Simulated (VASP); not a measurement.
# Mg (I4/mmm) in VASP: single point with LDA

Aim: the single point of Mg with LDA.

Everything below comes from runs of VASP 6.6.1. Logs are shortened: lines on timing, memory, paths and dates and some standing lists are left out, and cuts for length are marked.

## Step 1: The cell of the first run

Symmetry: I4/mmm, No. 139, tetragonal system. The conventional cell has a = 3.672 Å, b = 3.672 Å, c = 3.359 Å, α = 90.00°, β = 90.00°, γ = 90.00°. Within 4.1 Å of Mg (site symmetry 4/mmm) lie 14 Mg at 3.09 to 3.67 Å.

## Step 2: Single point, LDA

The input, INCAR:

```
SYSTEM = Mg
ALGO = Normal
EDIFF = 1E-6
ENCUT = 600
GGA = CA
GGA_COMPAT = .False.
ISIF = 2
ISMEAR = -1
LASPH = .True.
LCHARG = .True.
LELF = .True.
LREAL = .False.
LVHAR = .True.
LWAVE = .False.
NBANDS = 7
NELM = 120
PREC = Accurate
SIGMA = 0.0544
```

The input, KPOINTS:

```
k-points
0
Gamma
  12 12 12
  0 0 0
```

The input, POSCAR:

```
Mg
1.0
   -1.8359916300      1.8359916300      1.6794040200
    1.8359916300     -1.8359916300      1.6794040200
    1.8359916300      1.8359916300     -1.6794040200
Mg
1
Direct
    0.0000000000      0.0000000000      0.0000000000
```

Potentials or basis: VASP PAW LDA potentials, release 64 (Mg).

The run is started by

```sh
> cat potpaw_LDA.64/Mg/POTCAR > POTCAR
> mpirun -np 1 vasp_std > vasp.out
```

OUTCAR:

```text
SYSTEM = Mg
   EDIFF = 1E-6
   ENCUT = 600
   GGA = CA
   ISIF = 2
   ISMEAR = -1
   LASPH = .True.
   LREAL = .False.
   NELM = 120
   PREC = Accurate

 ion  position               nearest neighbor table
   1  0.000  0.000  0.000-

  LATTYP: Found a body centered tetragonal cell.
 ALAT       =     3.6719832600
 C/A-ratio  =     0.9147122419

  Lattice vectors:

 A1 = (  -1.8359916300,   1.8359916300,   1.6794040200)
 A2 = (   1.8359916300,  -1.8359916300,   1.6794040200)
 A3 = (   1.8359916300,   1.8359916300,  -1.6794040200)

Analysis of symmetry for initial positions (statically):
=====================================================================
 Subroutine PRICEL returns:
 Original cell was already a primitive cell.

 Routine SETGRP: Setting up the symmetry group for a
 body centered tetragonal supercell.

 Subroutine GETGRP returns: Found 16 space group operations
 (whereof 16 operations were pure point group operations)
 out of a pool of 16 trial point group operations.

The static configuration has the point symmetry D_4h.

Analysis of symmetry for dynamics (positions and initial velocities):
=====================================================================
 Subroutine PRICEL returns:
 Original cell was already a primitive cell.

 Routine SETGRP: Setting up the symmetry group for a
 body centered tetragonal supercell.

 Subroutine GETGRP returns: Found 16 space group operations
 (whereof 16 operations were pure point group operations)
 out of a pool of 16 trial point group operations.

The dynamic configuration has the point symmetry D_4h.

 Subroutine INISYM returns: Found 16 space group operations
 (whereof 16 operations are pure point group operations),
 and found     1 'primitive' translations

----------------------------------------------------------------------------------------

                                     Primitive cell

  volume of cell :      22.6442

  direct lattice vectors                    reciprocal lattice vectors
    -1.835991630  1.835991630  1.679404020     0.000000000  0.272332396  0.297724665
     1.835991630 -1.835991630  1.679404020     0.272332396  0.000000000  0.297724665
     1.835991630  1.835991630 -1.679404020     0.272332396  0.272332396  0.000000000

  length of vectors
     3.092269133  3.092269133  3.092269133     0.403490905  0.403490905  0.385136168

  position of ions in fractional coordinates (direct lattice)
     0.000000000  0.000000000  0.000000000

  ion indices of the primitive-cell ions
   primitive index   ion index
                 1           1

----------------------------------------------------------------------------------------

 KPOINTS: k-points

Automatic generation of k-mesh.
 Grid dimensions read from file:
 generate k-points for:   12   12   12

 Generating k-lattice:

  Cartesian coordinates                     Fractional coordinates (reciprocal lattice)
     0.000000000  0.022694366  0.024810389     0.083333333  0.000000000  0.000000000
     0.022694366  0.000000000  0.024810389     0.000000000  0.083333333  0.000000000
     0.022694366  0.022694366  0.000000000     0.000000000  0.000000000  0.083333333

  Length of vectors
     0.033624242  0.033624242  0.032094681

  Shift w.r.t. Gamma in fractional coordinates (k-lattice)
     0.000000000  0.000000000  0.000000000

 Subroutine IBZKPT returns following result:
 ===========================================

 Found    163 irreducible k-points:

 Following reciprocal coordinates:
            Coordinates               Weight
  0.000000  0.000000  0.000000      1.000000
  0.083333  0.000000  0.000000      8.000000
  0.166667 -0.000000  0.000000      8.000000
  0.250000 -0.000000  0.000000      8.000000
  0.333333  0.000000  0.000000      8.000000
  0.416667 -0.000000  0.000000      8.000000
[... 16 lines left out ...]
  0.500000  0.166667  0.000000     16.000000
 -0.416667  0.166667  0.000000     16.000000
 [... further k-points ...]
   k-points           NKPTS =    163   k-points in BZ     NKDIM =    163   number of bands    NBANDS=      7
   number of dos      NEDOS =    301   number of ions     NIONS =      1
   total plane-waves  NPLWV =  21952
   dimension x,y,z NGX =    28 NGY =   28 NGZ =   28
   dimension x,y,z NGXF=    56 NGYF=   56 NGZF=   56
   ions per type =               1
   NGX,Y,Z   is equivalent  to a cutoff of  15.05, 15.05, 15.05 a.u.
   NGXF,Y,Z  is equivalent  to a cutoff of  30.11, 30.11, 30.11 a.u.
 SYSTEM =  Mg
   PREC   = accura    normal or accurate (medium, high low for compatibility)
   ISTART =      0    job   : 0-new  1-cont  2-samecut
   ICHARG =      2    charge: 1-file 2-atom 10-const
   ISPIN  =      1    spin polarized calculation?
   LNONCOLLINEAR =      F non collinear calculations
   LSORBIT =      F    spin-orbit coupling
   LASPH  =      T    aspherical Exc in radial PAW
   ENCUT  =  600.0 eV  44.10 Ry    6.64 a.u.   6.18  6.18  6.18*2*pi/ulx,y,z
   NELM   =    120;   NELMIN=  2; NELMDL= -5     # of ELM steps
   EDIFF  = 0.1E-05   stopping-criterion for ELM
   LREAL  =      F    real-space projection
   EDIFFG = 0.1E-04   stopping-criterion for IOM
   NSW    =      0    number of steps for IOM
   IBRION =     -1    ionic relax: 0-MD 1-quasi-New 2-CG
   NFREE  =      0    steps in history (QN), initial steepest desc. (CG)
   ISIF   =      2    stress and relaxation
   ISYM   =      2    0-nonsym 1-usesym 2-fastsym
   POTIM  = 0.5000    time-step for ionic-motion
   TEBEG  =    0.0;   TEEND  =   0.0 temperature during run
   PSTRESS=    0.0 pullay stress
   NELECT =       2.0000    total number of electrons
   NUPDOWN=      -1.0000    fix difference up-down
   EMIN   =  10.00;   EMAX   =-10.00  energy-range for DOS
   EFERMI =   0.00;   METHOD = LEGACY
   ISMEAR =    -1;   SIGMA  =   0.05  broadening in eV -4-tet -1-fermi 0-gaus
   EFERMI_NEDOS =   21; number of points for ismear=-14 and -15
   IALGO  =     38    algorithm
   IMIX   =      4    mixing-type and parameters
     AMIX     =   0.40;   BMIX     =  1.00
     AMIX_MAG =   1.60;   BMIX_MAG =  1.00
  volume/ion in A,a.u.               =      22.64       152.81
  Fermi-wavevector in a.u.,A,eV,Ry     =   0.729065  1.377732  7.231974  0.531535
  Thomas-Fermi vector in A             =   1.820694
   LORBIT       =      0    0 simple, 1 ext, 2 COOP (PROOUT), +10 PAW based schemes
   GGA     = CA    functional components
   LHFCALC =     F    Hartree Fock is set to
   AEXX    =    0.0000 exact exchange contribution
   IVDW    =     0    specifies the selected vdW correction
   LEPSILON=     F    determine dielectric tensor
   LRPA    =     F    only Hartree local field effects (RPA)
 non-spin polarized calculation
  energy-cutoff  :      600.00
  volume of cell :       22.64
 maximum number of plane-waves:       777
 NGX is ok and might be reduce to    28

 number of electron       2.0000000 magnetization

 Free energy of the ion-electron system (eV)
  ---------------------------------------------------
  ext. energy  EPLUGINS =         0.00000000
  ---------------------------------------------------
  free energy    TOTEN  =        -1.77473395 eV

  energy without entropy =       -1.77093921  energy(sigma->0) =       -1.77283658

 E-fermi :   2.5889     XC(G=0):  -8.7268

 val. band max:        2.5792293817   @ k =   0.3333   0.3333   0.1667
 cond. band min:       2.6227536741   @ k =   0.4167   0.0833   0.0000
 fundamental gap:      0.0435242924
 Fermi energy:         2.5888558861

 k-point     1 :       0.0000    0.0000    0.0000
  band No.  band energies     occupation
      1      -4.4354      2.00000
      2      14.4474      0.00000
      3      16.2753      0.00000
      4      16.2753      0.00000
      5      16.6848      0.00000
      6      16.7482      0.00000
      7      16.7482      0.00000

 k-point     2 :       0.0833    0.0000    0.0000
  band No.  band energies     occupation
      1      -4.2651      2.00000
      2      13.7582      0.00000
      3      14.4163      0.00000
      4      15.3733      0.00000
      5      15.4727      0.00000
      6      17.3606      0.00000
      7      17.7556      0.00000

 k-point     3 :       0.1667   -0.0000    0.0000
  band No.  band energies     occupation
      1      -3.7560      2.00000
      2      11.4698      0.00000
      3      12.7321      0.00000
      4      14.0433      0.00000
      5      14.3568      0.00000
      6      16.2484      0.00000
      7      18.5222      0.00000

 k-point     4 :       0.2500   -0.0000    0.0000
  band No.  band energies     occupation
      1      -2.9136      2.00000
      2       8.6196      0.00000
      3      11.8747      0.00000
      4      12.9150      0.00000
      5      13.4491      0.00000
      6      15.2724      0.00000
      7      19.1195      0.00000

 k-point     5 :       0.3333    0.0000    0.0000
  band No.  band energies     occupation
      1      -1.7471      2.00000
      2       5.9999      0.00000
      3      11.2545      0.00000
      4      12.0867      0.00000
      5      12.7976      0.00000
      6      14.5014      0.00000
      7      19.8673      0.00000

 k-point     6 :       0.4167   -0.0000    0.0000
  band No.  band energies     occupation
      1      -0.2729      2.00000
      2       3.6506      0.00000
      3      10.8824      0.00000
      4      11.5834      0.00000
      5      12.4105      0.00000
      6      14.0061      0.00000
      7      20.7993      0.00000

 k-point     7 :       0.5000   -0.0000    0.0000
  band No.  band energies     occupation
      1       1.2312      2.00000
      2       1.8545      2.00000
      3      10.7587      0.00000
      4      11.4147      0.00000
      5      12.2828      0.00000
      6      13.8352      0.00000
      7      21.4854      0.00000
[... 121 lines left out ...]
 k-point    20 :       0.2500    0.1667    0.0000
  band No.  band energies     occupation
      1      -1.1645      2.00000
      2       6.1804      0.00000
      3       7.9459      0.00000
      4      11.1130      0.00000
      5      14.9068      0.00000
      6      16.3801      0.00000
      7      18.4816      0.00000

 k-point    21 :       0.3333    0.1667   -0.0000
  band No.  band energies     occupation
      1       0.3255      2.00000
      2       3.8929      0.00000
      3       7.3352      0.00000
      4      10.8577      0.00000
      5      14.3614      0.00000
      6      16.9933      0.00000
      7      18.6821      0.00000

 k-point    22 :       0.4167    0.1667    0.0000
  band No.  band energies     occupation
      1       1.6249      2.00000
      2       2.3553      1.97304
      3       7.0501      0.00000
      4      10.8939      0.00000
      5      14.0893      0.00000
      6      17.4474      0.00000
      7      19.5015      0.00000

 k-point    23 :       0.5000    0.1667    0.0000
  band No.  band energies     occupation
      1       0.0422      2.00000
      2       4.2608      0.00000
      3       7.0952      0.00000
      4      11.2233      0.00000
      5      14.1090      0.00000
      6      17.8836      0.00000
      7      20.1552      0.00000

 k-point    24 :      -0.4167    0.1667    0.0000
  band No.  band energies     occupation
      1      -1.3978      2.00000
      2       6.4846      0.00000
      3       7.5690      0.00000
      4      11.8401      0.00000
      5      14.4165      0.00000
      6      18.2577      0.00000
      7      19.2375      0.00000

 [... further k-points ...]

------------------------ aborting loop because EDIFF is reached ----------------------------------------

  FORCE on cell =-STRESS in cart. coord.  units (eV):
  Direction    XX          YY          ZZ          XY          YZ          ZX
  --------------------------------------------------------------------------------------
  -------------------------------------------------------------------------------------
  Total       -0.2693424     -0.2693424     -0.3006838      0.0000000     -0.0000000      0.0000000
  in kB      -19.0571830    -19.0571830    -21.2747258      0.0000000     -0.0000000      0.0000000
  external PRESSURE =     -19.7963639 kB  Pullay stress =       0.0000000 kB

 VOLUME and BASIS-vectors are now :
 -----------------------------------------------------------------------------
  energy-cutoff  :      600.00
  volume of cell :       22.64
      direct lattice vectors                 reciprocal lattice vectors
    -1.835991630  1.835991630  1.679404020     0.000000000  0.272332396  0.297724665
     1.835991630 -1.835991630  1.679404020     0.272332396  0.000000000  0.297724665
     1.835991630  1.835991630 -1.679404020     0.272332396  0.272332396  0.000000000

 POSITION                                       TOTAL-FORCE (eV/Angst)
 -----------------------------------------------------------------------------------
      0.00000      0.00000      0.00000        -0.000000     -0.000000      0.000000
 -----------------------------------------------------------------------------------
    total drift:                                0.000000     -0.000000     -0.000000

  FREE ENERGIE OF THE ION-ELECTRON SYSTEM (eV)
  ---------------------------------------------------
  free  energy   TOTEN  =        -1.7747339491 eV

  energy  without entropy=       -1.7709392097  energy(sigma->0) =       -1.77283658
```

Wall time 25 s (1 thread of Intel Xeon 8481C, shared host); peak memory 0.16 GiB.

What came out:

* Free energy: -1.7747 eV
* Pressure: -2.0 GPa
* Band gap on the k mesh: zero (bands 1 and 2 overlap by 4.55 eV)

Levels at points of the mesh, in eV from the Fermi level:
| k point | band 1 | band 2 | band 3 | band 4 | band 5 | band 6 |
| --- | --- | --- | --- | --- | --- | --- |
| (0.00, 0.00, 0.00) | -7.02 | 11.86 | 13.69 | 13.69 | 14.10 | 14.16 |
| (0.50, 0.00, 0.00) | -1.36 | -0.73 | 8.17 | 8.83 | 9.69 | 11.25 |
| (0.50, 0.50, 0.00) | -1.75 | -1.40 | 9.77 | 10.34 | 11.46 | 11.96 |
| (0.50, 0.50, 0.50) | 3.15 | 3.15 | 3.63 | 4.16 | 5.29 | 7.76 |

The gap in the log of VASP goes by the Fermi energy; the results here count the filled bands.